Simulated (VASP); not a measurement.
Wanted: the native input for a VASP 6.6.1 run.

```yaml
Task: single point
Functional: PBE
Dispersion: D3(BJ)
Potentials_or_basis: VASP PAW PBE potentials, release 64 (Mo_sv, Se)
Cutoff: 500 eV
k_mesh: 12 × 12 × 1
Occupations: gaussian, width 0.02 eV
Spin: no spin polarisation
Dipole_correction: no
Further_INCAR_settings: ALGO = Normal; EDIFF = 1e-06; NBANDS = 64
```

The structure of MoSe2 lies in POSCAR:

```
MoSe2
1.0
    3.2771409629      0.0000000000      0.0000000000
   -1.6385704815      2.8380873257      0.0000000000
    0.0000000000      0.0000000000     25.4719665710
Mo Se
4 8
Direct
    0.6666666667      0.3333333333      0.8749442279
    0.6666666667      0.3333333333      0.3750367765
    0.3333333333      0.6666666667      0.6249632235
    0.3333333333      0.6666666667      0.1250557721
    0.3333333333      0.6666666667      0.9406684367
    0.3333333333      0.6666666667      0.4407580035
    0.6666666667      0.3333333333      0.6906867692
    0.6666666667      0.3333333333      0.1907803088
    0.3333333333      0.6666666667      0.8092196912
    0.3333333333      0.6666666667      0.3093132308
    0.6666666667      0.3333333333      0.5592419965
    0.6666666667      0.3333333333      0.0593315633
```

The input as run:

INCAR

```
PREC     = Accurate       # precision mode
ENCUT    = 500            # plane-wave cutoff, eV
EDIFF    = 1E-6           # SCF threshold, eV
ISMEAR   = 0              # smearing method
SIGMA    = 0.02           # smearing width, eV
LREAL    = False          # projectors in reciprocal space
LASPH    = True           # aspherical terms in the spheres
NELM     = 120            # most SCF steps
ALGO     = Normal         # electronic algorithm
ISIF     = 2              # what is computed and relaxed
LWAVE    = False          # write WAVECAR
LCHARG   = False          # write CHGCAR
GGA      = PE             # functional
IVDW     = 12             # dispersion correction
NBANDS   = 64             # bands
GGA_COMPAT= False
```

KPOINTS

```
Automatic mesh
0
Gamma
  12 12 1
```

Potentials or basis: VASP PAW PBE potentials, release 64 (Mo_sv, Se).

The run is started by

```bash
$ cat potpaw_PBE.64/Mo_sv/POTCAR potpaw_PBE.64/Se/POTCAR > POTCAR
$ mpirun -np 1 vasp_std > vasp.out
```

It gave:

```yaml
Pressure: 0.3 GPa
Largest_force: 0.037 eV/Å
Band_gap_on_the_k_mesh: 0.77 eV
Dispersion_energy_per_atom: -0.479 eV
```

Run time: 6 min on 1 thread of Oxide Virtual Turin-like Processor, on a shared host, peak memory 0.4 GiB.
